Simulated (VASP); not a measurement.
# NbAl4F3 (Pm-3m) in VASP: a series of runs, part 2 of 2

VASP 6.6.1. The steps go on from the part before.

### Step 3. Single point, PBE

This run uses another cell than the first one, of 18.94 Å³/atom.

INCAR

```
PREC = Accurate
ENCUT = 600
EDIFF = 1E-6
ISMEAR = 0
SIGMA = 0.2
LREAL = False
LASPH = True
NELM = 120
ALGO = Normal
ISIF = 2
LWAVE = False
LCHARG = True
GGA = PE
LELF = True
LVHAR = True
NBANDS = 33
GGA_COMPAT = False
```

KPOINTS

```
regular mesh
0
Gamma
  3 3 3
```

POSCAR

```
NbAl4F3
1.0
    5.3314814033      0.0000000000      0.0000000000
    0.0000000000      5.3314814033      0.0000000000
    0.0000000000      0.0000000000      5.3314814033
Al Nb F
4 1 3
Direct
    0.0000000000      0.0000000000      0.0000000000
    0.0000000000      0.5000000000      0.5000000000
    0.5000000000      0.0000000000      0.5000000000
    0.5000000000      0.5000000000      0.0000000000
    0.5000000000      0.5000000000      0.5000000000
    0.5000000000      0.0000000000      0.0000000000
    0.0000000000      0.5000000000      0.0000000000
    0.0000000000      0.0000000000      0.5000000000
```

Potentials or basis: VASP PAW PBE potentials, release 64 (Al, Nb_sv, F).

On the command line:

```
$ cat potpaw_PBE.64/Al/POTCAR potpaw_PBE.64/Nb_sv/POTCAR potpaw_PBE.64/F/POTCAR > POTCAR
$ mpirun -np 1 vasp_std > vasp.out
```

OUTCAR:

```text
PREC = Accurate
   ENCUT = 600
   EDIFF = 1E-6
   ISMEAR = 0
   LREAL = False
   LASPH = True
   NELM = 120
   ISIF = 2
   GGA = PE

 ion  position               nearest neighbor table
   1  0.000  0.000  0.000-
   2  0.000  0.500  0.500-   5 2.67   5 2.67
   3  0.500  0.000  0.500-   5 2.67   5 2.67
   4  0.500  0.500  0.000-   5 2.67   5 2.67
   5  0.500  0.500  0.500-   2 2.67   3 2.67   4 2.67   4 2.67   3 2.67   2 2.67
   6  0.500  0.000  0.000-
   7  0.000  0.500  0.000-
   8  0.000  0.000  0.500-

  LATTYP: Found a simple cubic cell.
 ALAT       =     5.3314814033

  Lattice vectors:

 A1 = (   5.3314814033,   0.0000000000,   0.0000000000)
 A2 = (   0.0000000000,   5.3314814033,   0.0000000000)
 A3 = (   0.0000000000,   0.0000000000,   5.3314814033)

Analysis of symmetry for initial positions (statically):
=====================================================================
 Subroutine PRICEL returns:
 Original cell was already a primitive cell.

 Routine SETGRP: Setting up the symmetry group for a
 simple cubic supercell.

 Subroutine GETGRP returns: Found 48 space group operations
 (whereof 48 operations were pure point group operations)
 out of a pool of 48 trial point group operations.

The static configuration has the point symmetry O_h .

Analysis of symmetry for dynamics (positions and initial velocities):
=====================================================================
 Subroutine PRICEL returns:
 Original cell was already a primitive cell.

 Routine SETGRP: Setting up the symmetry group for a
 simple cubic supercell.

[... 113 lines left out ...]
   IMIX   =      4    mixing-type and parameters
     AMIX     =   0.40;   BMIX     =  1.00
     AMIX_MAG =   1.60;   BMIX_MAG =  1.00
  volume/ion in A,a.u.               =      18.94       127.84
  Fermi-wavevector in a.u.,A,eV,Ry     =   1.100220  2.079114 16.469636  1.210484
  Thomas-Fermi vector in A             =   2.236628
   LORBIT       =      0    0 simple, 1 ext, 2 COOP (PROOUT), +10 PAW based schemes
   GGA     = PE    functional components
   LHFCALC =     F    Hartree Fock is set to
   AEXX    =    0.0000 exact exchange contribution
   IVDW    =     0    specifies the selected vdW correction
   LEPSILON=     F    determine dielectric tensor
   LRPA    =     F    only Hartree local field effects (RPA)
 non-spin polarized calculation
 Gauss-broadening in eV      SIGMA  =   0.20
  energy-cutoff  :      600.00
  volume of cell :      151.55
 maximum number of plane-waves:      5061
 NGX is ok and might be reduce to    42

 number of electron      45.9999995 magnetization

 Free energy of the ion-electron system (eV)
  ---------------------------------------------------
  ext. energy  EPLUGINS =         0.00000000
  ---------------------------------------------------
  free energy    TOTEN  =       -33.79606525 eV

  energy without entropy =      -33.62150207  energy(sigma->0) =      -33.70878366

 E-fermi :   3.8608     XC(G=0):  -9.2068

 val. band max:        3.7997652278   @ k =   0.3333   0.3333   0.0000
 cond. band min:       3.9858167912   @ k =   0.3333   0.3333   0.3333
 fundamental gap:      0.1860515634
 Fermi energy:         3.8607947438

 k-point     1 :       0.0000    0.0000    0.0000
  band No.  band energies     occupation
      1     -50.4632      2.00000
      2     -26.5847      2.00000
      3     -26.5847      2.00000
      4     -26.5847      2.00000
      5     -18.9236      2.00000
      6     -18.8435      2.00000
[... 133 lines left out ...]
     32       9.2493      0.00000
     33       9.3360      0.00000

------------------------ aborting loop because EDIFF is reached ----------------------------------------

  FORCE on cell =-STRESS in cart. coord.  units (eV):
  Direction    XX          YY          ZZ          XY          YZ          ZX
  --------------------------------------------------------------------------------------
  -------------------------------------------------------------------------------------
  Total        0.0506587      0.0506587      0.0506587      0.0000000     -0.0000000      0.0000000
  in kB        0.5355753      0.5355753      0.5355753      0.0000000     -0.0000000      0.0000000
  external PRESSURE =       0.5355753 kB  Pullay stress =       0.0000000 kB

 VOLUME and BASIS-vectors are now :
 -----------------------------------------------------------------------------
  energy-cutoff  :      600.00
  volume of cell :      151.55
      direct lattice vectors                 reciprocal lattice vectors
     5.331481403  0.000000000  0.000000000     0.187565130  0.000000000  0.000000000
     0.000000000  5.331481403  0.000000000     0.000000000  0.187565130  0.000000000
     0.000000000  0.000000000  5.331481403     0.000000000  0.000000000  0.187565130

 POSITION                                       TOTAL-FORCE (eV/Angst)
 -----------------------------------------------------------------------------------
      0.00000      0.00000      0.00000         0.000000      0.000000      0.000000
      0.00000      2.66574      2.66574         0.000000      0.000000      0.000000
      2.66574      0.00000      2.66574         0.000000      0.000000      0.000000
      2.66574      2.66574      0.00000         0.000000      0.000000      0.000000
      2.66574      2.66574      2.66574         0.000000      0.000000      0.000000
      2.66574      0.00000      0.00000         0.000000      0.000000      0.000000
      0.00000      2.66574      0.00000         0.000000      0.000000      0.000000
      0.00000      0.00000      2.66574         0.000000      0.000000      0.000000
 -----------------------------------------------------------------------------------
    total drift:                                0.000000      0.000000      0.000000

  FREE ENERGIE OF THE ION-ELECTRON SYSTEM (eV)
  ---------------------------------------------------
  free  energy   TOTEN  =       -33.7960652507 eV

  energy  without entropy=      -33.6215020661  energy(sigma->0) =      -33.70878366
```

OSZICAR:

```text
N       E                     dE             d eps       ncg     rms          rms(c)
DAV:   1     0.342059801738E+03    0.34206E+03   -0.23372E+04   264   0.138E+03
DAV:   2    -0.171323585455E+01   -0.34377E+03   -0.32587E+03   328   0.369E+02
DAV:   3    -0.343142635922E+02   -0.32601E+02   -0.31236E+02   392   0.961E+01
DAV:   4    -0.364614149399E+02   -0.21472E+01   -0.21328E+01   416   0.235E+01
DAV:   5    -0.365151959333E+02   -0.53781E-01   -0.53769E-01   366   0.286E+00    0.109E+01
DAV:   6    -0.340821089125E+02    0.24331E+01   -0.12644E+01   343   0.221E+01    0.582E+00
DAV:   7    -0.338990765696E+02    0.18303E+00   -0.24481E+00   378   0.894E+00    0.291E+00
DAV:   8    -0.338051171046E+02    0.93959E-01   -0.32949E-01   375   0.378E+00    0.160E+00
DAV:   9    -0.337967905349E+02    0.83266E-02   -0.67204E-02   386   0.170E+00    0.689E-01
DAV:  10    -0.337966112754E+02    0.17926E-03   -0.24022E-02   390   0.938E-01    0.204E-01
DAV:  11    -0.337962745243E+02    0.33675E-03   -0.58796E-03   366   0.455E-01    0.104E-01
DAV:  12    -0.337960589005E+02    0.21562E-03   -0.78205E-04   407   0.181E-01    0.887E-03
DAV:  13    -0.337960651782E+02   -0.62777E-05   -0.56489E-05   316   0.431E-02    0.583E-03
DAV:  14    -0.337960652507E+02   -0.72538E-07   -0.32766E-06   344   0.101E-02
   1 F= -.33796065E+02 E0= -.33708784E+02  d E =-.174563E+00
```

Wall time 59 s (1 thread of Intel Xeon (Emerald Rapids), shared host); peak memory 0.31 GiB.

What came out:

- Free energy: -33.7961 eV
- Pressure: 0.1 GPa
- Band gap on the k mesh: zero (bands 23 and 24 overlap by 0.35 eV)

Caveat: the k points lie up to 0.39 Å⁻¹ apart.

The gap in the log of VASP goes by the Fermi energy; the results here count the filled bands.